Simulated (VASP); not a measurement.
# Cd (P6_3/mmc) in VASP: single point with PBE

Aim: the single point of Cd with PBE.

All numbers are computed with VASP 6.6.1; they aren't measurements. Logs are shortened: lines on timing, memory, paths and dates and some standing lists are left out, and cuts for length are marked.

## 1. The cell of the first run

It takes space group P6_3/mmc (No. 194, hexagonal). Conventional cell: a = 3.004 Å, b = 3.004 Å, c = 5.906 Å, α = 90.00°, β = 90.00°, γ = 120.00°. Cd (site symmetry -6m2) has 12 Cd at 3.00 to 3.42 Å within 4.0 Å.

## 2. Single point, PBE

File INCAR:

```
SYSTEM = Cd
ALGO     = Normal         ! electronic algorithm
EDIFF    = 1E-6           ! SCF threshold, eV
ENCUT    = 500            ! plane-wave cutoff, eV
GGA      = PE             ! functional
GGA_COMPAT= .False.      
ISIF     = 2              ! what is computed and relaxed
ISMEAR   = -1             ! smearing method
LASPH    = .True.         ! aspherical terms in the spheres
LCHARG   = .False.        ! write CHGCAR
LREAL    = .False.        ! projectors in reciprocal space
LWAVE    = .False.        ! write WAVECAR
NBANDS   = 19             ! bands
NELM     = 120            ! most SCF steps
PREC     = Accurate       ! precision mode
SIGMA    = 0.05           ! smearing width, eV
```

File KPOINTS:

```
k-points
0
Gamma
  20 20 9
  0 0 0
```

File POSCAR:

```
Cd
1.0
    3.0043899335      0.0000000000      0.0000000000
   -1.5021949668      2.6018780053      0.0000000000
    0.0000000000      0.0000000000      5.9056063737
Cd
2
Direct
    0.3333333333      0.6666666667      0.2500000000
    0.6666666667      0.3333333333      0.7500000000
```

Potentials or basis: VASP PAW PBE potentials, release 64 (Cd).

Started as:

```console
cat potpaw_PBE.64/Cd/POTCAR > POTCAR
mpirun -np 1 vasp_std > vasp.out
```

OUTCAR:

```text
SYSTEM = Cd
   EDIFF = 1E-6
   ENCUT = 500
   GGA = PE
   ISIF = 2
   ISMEAR = -1
   LASPH = .True.
   LREAL = .False.
   NELM = 120
   PREC = Accurate

 ion  position               nearest neighbor table
   1  0.333  0.667  0.250-   2 3.42   2 3.42   2 3.42   2 3.42   2 3.42   2 3.42
   2  0.667  0.333  0.750-   1 3.42   1 3.42   1 3.42   1 3.42   1 3.42   1 3.42

  LATTYP: Found a hexagonal cell.
 ALAT       =     3.0043899335
 C/A-ratio  =     1.9656590870

  Lattice vectors:

 A1 = (   3.0043899335,   0.0000000000,   0.0000000000)
 A2 = (  -1.5021949668,   2.6018780053,   0.0000000000)
 A3 = (   0.0000000000,   0.0000000000,   5.9056063737)

Analysis of symmetry for initial positions (statically):
=====================================================================
 Subroutine PRICEL returns:
 Original cell was already a primitive cell.

 Routine SETGRP: Setting up the symmetry group for a
 hexagonal supercell.

 Subroutine GETGRP returns: Found 24 space group operations
 (whereof 12 operations were pure point group operations)
 out of a pool of 24 trial point group operations.

The static configuration has the point symmetry D_3d.
 The point group associated with its full space group is D_6h.

Analysis of symmetry for dynamics (positions and initial velocities):
=====================================================================
 Subroutine PRICEL returns:
 Original cell was already a primitive cell.

 Routine SETGRP: Setting up the symmetry group for a
 hexagonal supercell.

 Subroutine GETGRP returns: Found 24 space group operations
 (whereof 12 operations were pure point group operations)
 out of a pool of 24 trial point group operations.

The dynamic configuration has the point symmetry D_3d.
 The point group associated with its full space group is D_6h.

 Subroutine INISYM returns: Found 24 space group operations
 (whereof 12 operations are pure point group operations),
 and found     1 'primitive' translations

----------------------------------------------------------------------------------------

                                     Primitive cell

  volume of cell :      46.1645

  direct lattice vectors                    reciprocal lattice vectors
     3.004389934  0.000000000  0.000000000     0.332846276  0.192168887  0.000000000
    -1.502194967  2.601878005  0.000000000     0.000000000  0.384337774  0.000000000
     0.000000000  0.000000000  5.905606374     0.000000000  0.000000000  0.169330622

  length of vectors
     3.004389934  3.004389934  5.905606374     0.384337774  0.384337774  0.169330622

  position of ions in fractional coordinates (direct lattice)
     0.333333333  0.666666667  0.250000000
     0.666666667  0.333333333  0.750000000

  ion indices of the primitive-cell ions
   primitive index   ion index
                 1           1
                 2           2

----------------------------------------------------------------------------------------

 KPOINTS: k-points

Automatic generation of k-mesh.
 Grid dimensions read from file:
 generate k-points for:   20   20    9

 Generating k-lattice:

  Cartesian coordinates                     Fractional coordinates (reciprocal lattice)
     0.016642314  0.009608444  0.000000000     0.050000000  0.000000000  0.000000000
     0.000000000  0.019216889  0.000000000     0.000000000  0.050000000  0.000000000
     0.000000000  0.000000000  0.018814514     0.000000000  0.000000000  0.111111111

  Length of vectors
     0.019216889  0.019216889  0.018814514

  Shift w.r.t. Gamma in fractional coordinates (k-lattice)
     0.000000000  0.000000000  0.000000000

 Subroutine IBZKPT returns following result:
 ===========================================

 Found    220 irreducible k-points:

 Following reciprocal coordinates:
            Coordinates               Weight
  0.000000  0.000000  0.000000      1.000000
  0.050000  0.000000  0.000000      6.000000
  0.100000  0.000000  0.000000      6.000000
  0.150000  0.000000  0.000000      6.000000
  0.200000  0.000000  0.000000      6.000000
  0.250000 -0.000000  0.000000      6.000000
[... 16 lines left out ...]
  0.200000  0.100000  0.000000     12.000000
  0.250000  0.100000  0.000000     12.000000
 [... further k-points ...]
   k-points           NKPTS =    220   k-points in BZ     NKDIM =    220   number of bands    NBANDS=     19
   number of dos      NEDOS =    301   number of ions     NIONS =      2
   total plane-waves  NPLWV =  27648
   dimension x,y,z NGX =    24 NGY =   24 NGZ =   48
   dimension x,y,z NGXF=    48 NGYF=   48 NGZF=   96
   ions per type =               2
   NGX,Y,Z   is equivalent  to a cutoff of  13.28, 13.28, 13.51 a.u.
   NGXF,Y,Z  is equivalent  to a cutoff of  26.56, 26.56, 27.02 a.u.
 SYSTEM =  Cd
   PREC   = accura    normal or accurate (medium, high low for compatibility)
   ISTART =      0    job   : 0-new  1-cont  2-samecut
   ICHARG =      2    charge: 1-file 2-atom 10-const
   ISPIN  =      1    spin polarized calculation?
   LNONCOLLINEAR =      F non collinear calculations
   LSORBIT =      F    spin-orbit coupling
   LASPH  =      T    aspherical Exc in radial PAW
   ENCUT  =  500.0 eV  36.75 Ry    6.06 a.u.   5.48  5.48 10.77*2*pi/ulx,y,z
   NELM   =    120;   NELMIN=  2; NELMDL= -5     # of ELM steps
   EDIFF  = 0.1E-05   stopping-criterion for ELM
   LREAL  =      F    real-space projection
   EDIFFG = 0.1E-04   stopping-criterion for IOM
   NSW    =      0    number of steps for IOM
   IBRION =     -1    ionic relax: 0-MD 1-quasi-New 2-CG
   NFREE  =      0    steps in history (QN), initial steepest desc. (CG)
   ISIF   =      2    stress and relaxation
   ISYM   =      2    0-nonsym 1-usesym 2-fastsym
   POTIM  = 0.5000    time-step for ionic-motion
   TEBEG  =    0.0;   TEEND  =   0.0 temperature during run
   PSTRESS=    0.0 pullay stress
   NELECT =      24.0000    total number of electrons
   NUPDOWN=      -1.0000    fix difference up-down
   EMIN   =  10.00;   EMAX   =-10.00  energy-range for DOS
   EFERMI =   0.00;   METHOD = LEGACY
   ISMEAR =    -1;   SIGMA  =   0.05  broadening in eV -4-tet -1-fermi 0-gaus
   EFERMI_NEDOS =   21; number of points for ismear=-14 and -15
   IALGO  =     38    algorithm
   IMIX   =      4    mixing-type and parameters
     AMIX     =   0.40;   BMIX     =  1.00
     AMIX_MAG =   1.60;   BMIX_MAG =  1.00
  volume/ion in A,a.u.               =      23.08       155.77
  Fermi-wavevector in a.u.,A,eV,Ry     =   1.316364  2.487567 23.576369  1.732814
  Thomas-Fermi vector in A             =   2.446481
   LORBIT       =      0    0 simple, 1 ext, 2 COOP (PROOUT), +10 PAW based schemes
   GGA     = PE    functional components
   LHFCALC =     F    Hartree Fock is set to
   AEXX    =    0.0000 exact exchange contribution
   IVDW    =     0    specifies the selected vdW correction
   LEPSILON=     F    determine dielectric tensor
   LRPA    =     F    only Hartree local field effects (RPA)
 non-spin polarized calculation
  energy-cutoff  :      500.00
  volume of cell :       46.16
 maximum number of plane-waves:      1209
 NGX is ok and might be reduce to    24

 number of electron      24.0000000 magnetization

 Free energy of the ion-electron system (eV)
  ---------------------------------------------------
  ext. energy  EPLUGINS =         0.00000000
  ---------------------------------------------------
  free energy    TOTEN  =        -1.49291822 eV

  energy without entropy =       -1.48860399  energy(sigma->0) =       -1.49076111

 E-fermi :   2.5628     XC(G=0): -10.6705

 val. band max:        2.5414367861   @ k =   0.3500   0.3000   0.0000
 cond. band min:       2.5932594965   @ k =   0.3500   0.2500   0.0000
 fundamental gap:      0.0518227103
 Fermi energy:         2.5627955632

 k-point     1 :       0.0000    0.0000    0.0000
  band No.  band energies     occupation
      1      -7.1821      2.00000
      2      -7.0034      2.00000
      3      -6.6259      2.00000
      4      -6.6259      2.00000
      5      -6.5910      2.00000
      6      -6.5910      2.00000
[... 11 lines left out ...]
     18      17.3585      0.00000
     19      18.1392      0.00000

 k-point     2 :       0.0500    0.0000    0.0000
  band No.  band energies     occupation
      1      -7.1567      2.00000
      2      -6.9802      2.00000
      3      -6.6352      2.00000
      4      -6.6039      2.00000
      5      -6.5997      2.00000
      6      -6.5696      2.00000
[... 11 lines left out ...]
     18      16.9466      0.00000
     19      18.4052      0.00000

 k-point     3 :       0.1000    0.0000    0.0000
  band No.  band energies     occupation
      1      -7.0894      2.00000
      2      -6.9229      2.00000
      3      -6.6586      2.00000
      4      -6.6196      2.00000
      5      -6.5396      2.00000
      6      -6.5070      2.00000
[... 11 lines left out ...]
     18      16.5979      0.00000
     19      18.2176      0.00000

 k-point     4 :       0.1500    0.0000    0.0000
  band No.  band energies     occupation
      1      -7.0186      2.00000
      2      -6.8623      2.00000
      3      -6.6919      2.00000
      4      -6.6098      2.00000
      5      -6.4379      2.00000
      6      -6.4080      2.00000
[... 11 lines left out ...]
     18      16.2226      0.00000
     19      16.9150      0.00000

 k-point     5 :       0.2000    0.0000    0.0000
  band No.  band energies     occupation
      1      -7.0129      2.00000
      2      -6.8478      2.00000
      3      -6.6772      2.00000
      4      -6.5320      2.00000
      5      -6.4064      2.00000
      6      -6.3069      2.00000
[... 11 lines left out ...]
     18      15.3798      0.00000
     19      15.9482      0.00000
[... 334 lines left out ...]
      2      -6.8281      2.00000
      3      -6.6984      2.00000
      4      -6.6729      2.00000
      5      -6.3738      2.00000
      6      -6.3521      2.00000
[... 11 lines left out ...]
     18      16.4971      0.00000
     19      16.9970      0.00000

 k-point    22 :       0.1500    0.1000    0.0000
  band No.  band energies     occupation
      1      -6.9140      2.00000
      2      -6.7749      2.00000
      3      -6.7444      2.00000
      4      -6.6197      2.00000
      5      -6.4233      2.00000
      6      -6.3361      2.00000
[... 11 lines left out ...]
     18      15.4916      0.00000
     19      15.5684      0.00000

 k-point    23 :       0.2000    0.1000    0.0000
  band No.  band energies     occupation
      1      -6.9723      2.00000
      2      -6.8211      2.00000
      3      -6.6548      2.00000
      4      -6.5610      2.00000
      5      -6.4992      2.00000
      6      -6.3987      2.00000
[... 11 lines left out ...]
     18      14.5609      0.00000
     19      14.9590      0.00000

 k-point    24 :       0.2500    0.1000    0.0000
  band No.  band energies     occupation
      1      -7.0496      2.00000
      2      -6.8998      2.00000
      3      -6.6872      2.00000
      4      -6.5285      2.00000
      5      -6.4578      2.00000
      6      -6.3602      2.00000
[... 11 lines left out ...]
     18      14.3808      0.00000
     19      14.7779      0.00000

 [... further k-points ...]

------------------------ aborting loop because EDIFF is reached ----------------------------------------

  FORCE on cell =-STRESS in cart. coord.  units (eV):
  Direction    XX          YY          ZZ          XY          YZ          ZX
  --------------------------------------------------------------------------------------
  -------------------------------------------------------------------------------------
  Total        0.0928926      0.0928926      0.0293194     -0.0000000      0.0000000     -0.0000000
  in kB        3.2239178      3.2239178      1.0175536     -0.0000000      0.0000000     -0.0000000
  external PRESSURE =       2.4884631 kB  Pullay stress =       0.0000000 kB

 VOLUME and BASIS-vectors are now :
 -----------------------------------------------------------------------------
  energy-cutoff  :      500.00
  volume of cell :       46.16
      direct lattice vectors                 reciprocal lattice vectors
     3.004389934  0.000000000  0.000000000     0.332846276  0.192168887  0.000000000
    -1.502194967  2.601878005  0.000000000     0.000000000  0.384337774  0.000000000
     0.000000000  0.000000000  5.905606374     0.000000000  0.000000000  0.169330622

 POSITION                                       TOTAL-FORCE (eV/Angst)
 -----------------------------------------------------------------------------------
     -0.00000      1.73459      1.47640         0.000000     -0.000000      0.000000
      1.50219      0.86729      4.42920        -0.000000      0.000000      0.000000
 -----------------------------------------------------------------------------------
    total drift:                               -0.000000      0.000000      0.000000

  FREE ENERGIE OF THE ION-ELECTRON SYSTEM (eV)
  ---------------------------------------------------
  free  energy   TOTEN  =        -1.4929182243 eV

  energy  without entropy=       -1.4886039913  energy(sigma->0) =       -1.49076111
```

Run time: 2.3 min. Hardware: 1 thread of AMD EPYC 7R43 (Zen 3), shared host; peak memory 0.24 GiB.

What came out:

| Item | Value |
| --- | --- |
| Free energy | -1.4929 eV |
| Pressure | 0.2 GPa |
| Band gap on the k mesh | zero (bands 12 and 13 overlap by 4.24 eV) |

Stress tensor (GPa, compression positive):
```
0.32 0.00 0.00
0.00 0.32 0.00
0.00 0.00 0.10
```

Levels at points of the mesh, in eV from the Fermi level:
| k point | band 8 | band 9 | band 10 | band 11 | band 12 | band 13 | band 14 | band 15 | band 16 | band 17 |
| --- | --- | --- | --- | --- | --- | --- | --- | --- | --- | --- |
| (0.00, 0.00, 0.00) | -8.67 | -8.49 | -8.49 | -8.45 | -3.53 | -2.91 | 9.09 | 13.22 | 14.48 | 14.80 |
| (0.50, 0.00, 0.00) | -8.51 | -8.21 | -8.20 | -2.09 | -1.68 | 1.62 | 2.63 | 2.95 | 4.97 | 8.49 |

The gap in the log of VASP goes by the Fermi energy; the results here count the filled bands.